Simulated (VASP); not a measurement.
Here is a VASP 6.6.1 calculation.

The input INCAR:

```
SYSTEM = LiTmH4
  PREC = Accurate
  ENCUT = 750
  EDIFF = 1E-6
  ISMEAR = 0
  SIGMA = 0.15
  LREAL = .False.
  LASPH = .True.
  NELM = 200
  ALGO = Normal
  ISIF = 2
  LWAVE = .False.
  LCHARG = .True.
  GGA = PE
  LELF = .True.
  LVHAR = .True.
  NBANDS = 17
  GGA_COMPAT = .False.
  LMAXMIX = 6
```

The input KPOINTS:

```
Automatic mesh
0
Gamma
  3 3 4
  0 0 0
```

File POSCAR:

```
LiTmH4
1.0
    4.8599017332      0.0000000000      0.0000000000
   -2.4299508666      4.2087983609      0.0000000000
    0.0000000000      0.0000000000      3.2259990749
Li Tm H
1 1 4
Direct
    0.6666666667      0.3333333333      0.0000000000
    0.0000000000      0.0000000000      0.0000000000
    0.3333333333      0.6666666667      0.0000000000
    0.6755477909      0.8377738954      0.5000000000
    0.1622261046      0.8377738954      0.5000000000
    0.1622261046      0.3244522091      0.5000000000
```

Potentials or basis: VASP PAW PBE potentials, release 64 (Li_sv, Tm_3, H), 4f in core.

Launch:

```console
$ cat potpaw_PBE.64/Li_sv/POTCAR potpaw_PBE.64/Tm_3/POTCAR potpaw_PBE.64/H/POTCAR > POTCAR
$ mpirun -np 1 vasp_std > vasp.out
```

(1) Estimate the largest force.

(2) Predict the pressure.

(3) Predict the band gap on the k mesh.

Answers

(1) 0.029 eV/Å.

(2) 0.4 GPa.

(3) 0.42 eV (least direct gap 0.94 eV).

Caveat: the k points lie up to 0.50 Å⁻¹ apart; spin-orbit coupling is left out, which moves the levels of the heavy elements; an odd mesh through Γ misses points on the zone boundary, where band edges can lie; the 4f electrons are frozen in the core, so they carry no moment and show no levels.

The PBE single point behind this (6 atoms in its input) needed 39 s on one MPI rank of Intel Xeon Platinum 8488C (Sapphire Rapids). The host was shared with other jobs.
